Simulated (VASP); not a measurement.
# Ca (Fm-3m) in VASP: further runs

Ca is run at these levels: PBE; tasks: electric field gradients.

All numbers are computed with VASP 6.6.1; they aren't measurements. Logs are shortened: lines on timing, memory, paths and dates and some standing lists are left out, and cuts for length are marked.

## (1) The cell of the first run

Symmetry: Fm-3m, No. 225, cubic system. Conventional cell: a = 5.412 Å, b = 5.412 Å, c = 5.412 Å, α = 90.00°, β = 90.00°, γ = 90.00°. Ca (site symmetry m-3m) has 12 Ca at 3.83 Å within 5.0 Å.

## (2) Electric field gradients, PBE (volume scaled by 0.9405)

INCAR reads:

```
SYSTEM = Ca
PREC = Accurate
ENCUT = 520
EDIFF = 1E-8
ISMEAR = -1
SIGMA = 0.03
LREAL = .FALSE.
LASPH = .TRUE.
NELM = 60
ALGO = Normal
ISIF = 2
LWAVE = .FALSE.
LCHARG = .FALSE.
GGA = PE
LEFG = .TRUE.
NBANDS = 11
```

KPOINTS reads:

```
regular mesh
0
G
  11 11 11
  0 0 0
```

POSCAR reads:

```
Ca
1.0
    0.0000000000      2.7062294996      2.7062294996
    2.7062294996      0.0000000000      2.7062294996
    2.7062294996      2.7062294996      0.0000000000
Ca
1
Direct
    0.0000000000      0.0000000000      0.0000000000
```

Potentials or basis: VASP PAW PBE potentials, release 64 (Ca_sv).

Command:

```
$ cat potpaw_PBE.64/Ca_sv/POTCAR > POTCAR
$ mpirun -np 1 vasp_std > vasp.out
```

OUTCAR:

```text
SYSTEM = Ca
   PREC = Accurate
   ENCUT = 520
   EDIFF = 1E-8
   ISMEAR = -1
   LREAL = .FALSE.
   LASPH = .TRUE.
   NELM = 60
   ISIF = 2
   GGA = PE

 ion  position               nearest neighbor table
   1  0.000  0.000  0.000-

  LATTYP: Found a face centered cubic cell.
 ALAT       =     5.4124589992

  Lattice vectors:

 A1 = (   0.0000000000,   2.7062294996,   2.7062294996)
 A2 = (   2.7062294996,   0.0000000000,   2.7062294996)
 A3 = (   2.7062294996,   2.7062294996,   0.0000000000)

Analysis of symmetry for initial positions (statically):
=====================================================================
 Subroutine PRICEL returns:
 Original cell was already a primitive cell.

 Routine SETGRP: Setting up the symmetry group for a
 face centered cubic supercell.

 Subroutine GETGRP returns: Found 48 space group operations
 (whereof 48 operations were pure point group operations)
 out of a pool of 48 trial point group operations.

The static configuration has the point symmetry O_h .

Analysis of symmetry for dynamics (positions and initial velocities):
=====================================================================
 Subroutine PRICEL returns:
 Original cell was already a primitive cell.

 Routine SETGRP: Setting up the symmetry group for a
 face centered cubic supercell.

 Subroutine GETGRP returns: Found 48 space group operations
 (whereof 48 operations were pure point group operations)
 out of a pool of 48 trial point group operations.

The dynamic configuration has the point symmetry O_h .

 Subroutine INISYM returns: Found 48 space group operations
 (whereof 48 operations are pure point group operations),
 and found     1 'primitive' translations

----------------------------------------------------------------------------------------

                                     Primitive cell

  volume of cell :      39.6391

  direct lattice vectors                    reciprocal lattice vectors
     0.000000000  2.706229500  2.706229500    -0.184758905  0.184758905  0.184758905
     2.706229500  0.000000000  2.706229500     0.184758905 -0.184758905  0.184758905
     2.706229500  2.706229500  0.000000000     0.184758905  0.184758905 -0.184758905

  length of vectors
     3.827186461  3.827186461  3.827186461     0.320011811  0.320011811  0.320011811

  position of ions in fractional coordinates (direct lattice)
     0.000000000  0.000000000  0.000000000

  ion indices of the primitive-cell ions
   primitive index   ion index
                 1           1

----------------------------------------------------------------------------------------

 KPOINTS: regular mesh

Automatic generation of k-mesh.
 Grid dimensions read from file:
 generate k-points for:   11   11   11

 Generating k-lattice:

  Cartesian coordinates                     Fractional coordinates (reciprocal lattice)
    -0.016796264  0.016796264  0.016796264     0.090909091  0.000000000  0.000000000
     0.016796264 -0.016796264  0.016796264     0.000000000  0.090909091  0.000000000
     0.016796264  0.016796264 -0.016796264     0.000000000  0.000000000  0.090909091

  Length of vectors
     0.029091983  0.029091983  0.029091983

  Shift w.r.t. Gamma in fractional coordinates (k-lattice)
     0.000000000  0.000000000  0.000000000

 Subroutine IBZKPT returns following result:
 ===========================================

 Found     56 irreducible k-points:

 Following reciprocal coordinates:
            Coordinates               Weight
  0.000000  0.000000  0.000000      1.000000
  0.090909  0.000000  0.000000      8.000000
  0.181818  0.000000  0.000000      8.000000
  0.272727  0.000000  0.000000      8.000000
  0.363636  0.000000  0.000000      8.000000
  0.454545  0.000000  0.000000      8.000000
[... 16 lines left out ...]
 -0.272727  0.181818  0.000000     24.000000
 -0.181818  0.181818  0.000000     12.000000
 [... further k-points ...]
   k-points           NKPTS =     56   k-points in BZ     NKDIM =     56   number of bands    NBANDS=     11
   number of dos      NEDOS =    301   number of ions     NIONS =      1
   total plane-waves  NPLWV =  21952
   dimension x,y,z NGX =    28 NGY =   28 NGZ =   28
   dimension x,y,z NGXF=    56 NGYF=   56 NGZF=   56
   ions per type =               1
   NGX,Y,Z   is equivalent  to a cutoff of  12.16, 12.16, 12.16 a.u.
   NGXF,Y,Z  is equivalent  to a cutoff of  24.33, 24.33, 24.33 a.u.
 SYSTEM =  Ca
   PREC   = accura    normal or accurate (medium, high low for compatibility)
   ISTART =      0    job   : 0-new  1-cont  2-samecut
   ICHARG =      2    charge: 1-file 2-atom 10-const
   ISPIN  =      1    spin polarized calculation?
   LNONCOLLINEAR =      F non collinear calculations
   LSORBIT =      F    spin-orbit coupling
   LASPH  =      T    aspherical Exc in radial PAW
   ENCUT  =  520.0 eV  38.22 Ry    6.18 a.u.   7.12  7.12  7.12*2*pi/ulx,y,z
   NELM   =     60;   NELMIN=  2; NELMDL= -5     # of ELM steps
   EDIFF  = 0.1E-07   stopping-criterion for ELM
   LREAL  =      F    real-space projection
   EDIFFG = 0.1E-06   stopping-criterion for IOM
   NSW    =      0    number of steps for IOM
   IBRION =     -1    ionic relax: 0-MD 1-quasi-New 2-CG
   NFREE  =      0    steps in history (QN), initial steepest desc. (CG)
   ISIF   =      2    stress and relaxation
   ISYM   =      2    0-nonsym 1-usesym 2-fastsym
   POTIM  = 0.5000    time-step for ionic-motion
   TEBEG  =    0.0;   TEEND  =   0.0 temperature during run
   PSTRESS=    0.0 pullay stress
   NELECT =      10.0000    total number of electrons
   NUPDOWN=      -1.0000    fix difference up-down
   EMIN   =  10.00;   EMAX   =-10.00  energy-range for DOS
   EFERMI =   0.00;   METHOD = LEGACY
   ISMEAR =    -1;   SIGMA  =   0.03  broadening in eV -4-tet -1-fermi 0-gaus
   EFERMI_NEDOS =   21; number of points for ismear=-14 and -15
   IALGO  =     38    algorithm
   IMIX   =      4    mixing-type and parameters
     AMIX     =   0.40;   BMIX     =  1.00
     AMIX_MAG =   1.60;   BMIX_MAG =  1.00
  volume/ion in A,a.u.               =      39.64       267.50
  Fermi-wavevector in a.u.,A,eV,Ry     =   1.034428  1.954785 14.558792  1.070041
  Thomas-Fermi vector in A             =   2.168723
   LORBIT       =      0    0 simple, 1 ext, 2 COOP (PROOUT), +10 PAW based schemes
   GGA     = PE    functional components
   LHFCALC =     F    Hartree Fock is set to
   AEXX    =    0.0000 exact exchange contribution
   IVDW    =     0    specifies the selected vdW correction
   LEPSILON=     F    determine dielectric tensor
   LRPA    =     F    only Hartree local field effects (RPA)
 non-spin polarized calculation
  energy-cutoff  :      520.00
  volume of cell :       39.64
 maximum number of plane-waves:      1079
   NGX = 15   NGY = 15   NGZ = 15

 number of electron      10.0000000 magnetization

 Free energy of the ion-electron system (eV)
  ---------------------------------------------------
  ext. energy  EPLUGINS =         0.00000000
  ---------------------------------------------------
  free energy    TOTEN  =        -1.92234332 eV

  energy without entropy =       -1.91814648  energy(sigma->0) =       -1.92024490

 E-fermi :   2.2134     XC(G=0):  -7.9316

 val. band max:        2.2065069411   @ k =  -0.3636   0.3636   0.0909
 cond. band min:       2.2343994730   @ k =  -0.3636   0.3636   0.0000
 fundamental gap:      0.0278925319
 Fermi energy:         2.2133529211

 k-point     1 :       0.0000    0.0000    0.0000
  band No.  band energies     occupation
      1     -39.6590      2.00000
      2     -20.5666      2.00000
      3     -20.5666      2.00000
      4     -20.5666      2.00000
      5      -1.9218      2.00000
      6       4.6354      0.00000
      7       4.6354      0.00000
      8       4.6354      0.00000
      9       5.7869      0.00000
     10       5.7869      0.00000
     11      11.6087      0.00000

 k-point     2 :       0.0909    0.0000    0.0000
  band No.  band energies     occupation
      1     -39.6575      2.00000
      2     -20.5807      2.00000
      3     -20.5685      2.00000
      4     -20.5685      2.00000
      5      -1.7729      2.00000
      6       4.4735      0.00000
      7       4.6919      0.00000
      8       4.6919      0.00000
      9       5.7374      0.00000
     10       5.7374      0.00000
     11      11.7952      0.00000
[... 295 lines left out ...]
 k-point    24 :      -0.1818    0.1818    0.0000
  band No.  band energies     occupation
      1     -39.6468      2.00000
      2     -20.6624      2.00000
      3     -20.6069      2.00000
      4     -20.5787      2.00000
      5      -0.4368      2.00000
      6       3.5696      0.00000
      7       4.3654      0.00000
      8       5.1677      0.00000
      9       5.2431      0.00000
     10       6.3120      0.00000
     11      10.1173      0.00000

 [... further k-points ...]

------------------------ aborting loop because EDIFF is reached ----------------------------------------

  FORCE on cell =-STRESS in cart. coord.  units (eV):
  Direction    XX          YY          ZZ          XY          YZ          ZX
  --------------------------------------------------------------------------------------
  -------------------------------------------------------------------------------------
  Total        0.2982710      0.2982710      0.2982710     -0.0000000     -0.0000000     -0.0000000
  in kB       12.0558488     12.0558488     12.0558488     -0.0000000     -0.0000000     -0.0000000
  external PRESSURE =      12.0558488 kB  Pullay stress =       0.0000000 kB

 VOLUME and BASIS-vectors are now :
 -----------------------------------------------------------------------------
  energy-cutoff  :      520.00
  volume of cell :       39.64
      direct lattice vectors                 reciprocal lattice vectors
     0.000000000  2.706229500  2.706229500    -0.184758905  0.184758905  0.184758905
     2.706229500  0.000000000  2.706229500     0.184758905 -0.184758905  0.184758905
     2.706229500  2.706229500  0.000000000     0.184758905  0.184758905 -0.184758905

 POSITION                                       TOTAL-FORCE (eV/Angst)
 -----------------------------------------------------------------------------------
      0.00000      0.00000      0.00000         0.000000      0.000000      0.000000
 -----------------------------------------------------------------------------------
    total drift:                               -0.000000     -0.000000     -0.000000

  FREE ENERGIE OF THE ION-ELECTRON SYSTEM (eV)
  ---------------------------------------------------
  free  energy   TOTEN  =        -1.9223433228 eV

  energy  without entropy=       -1.9181464822  energy(sigma->0) =       -1.92024490

 Electric field gradients (V/A^2)
---------------------------------------------------------------------
 ion       V_xx      V_yy      V_zz      V_xy      V_xz      V_yz
---------------------------------------------------------------------
   1      -0.000    -0.000    -0.000     0.000     0.000     0.000
---------------------------------------------------------------------

 Electric field gradients after diagonalization (V/A^2)
 (convention: |V_zz| > |V_xx| > |V_yy|)
----------------------------------------------------------------------
 ion       V_xx      V_yy      V_zz     asymmetry (V_yy - V_xx)/ V_zz
----------------------------------------------------------------------
   1      -0.000    -0.000     0.001       0.000
----------------------------------------------------------------------

           NMR quadrupolar parameters

 Cq : quadrupolar parameter    Cq=e*Q*V_zz/h
 eta: asymmetry parameters     (V_yy - V_xx)/ V_zz
 Q  : nuclear electric quadrupole moment in mb (millibarn)
----------------------------------------------------------------------
 ion       Cq(MHz)       eta       Q (mb)
----------------------------------------------------------------------
   1       0.000       0.000       1.000
----------------------------------------------------------------------
```

It took 18 s on 1 thread of Intel Xeon Platinum 8259CL at 2.50GHz (Skylake/Cascade Lake), shared host; peak memory 0.16 GiB.

Results:

- Free energy: -1.9223 eV
- Pressure: 1.2 GPa
- Band gap on the k mesh: zero (band 5 reaches 2.33 eV, above the bottom of band 6 at 2.14 eV)

Caveat: without QUAD_EFG the Cq values of the log hold for a quadrupole moment of 1 mb, not for the nuclei.

(Part 1 of 2 ends here.)
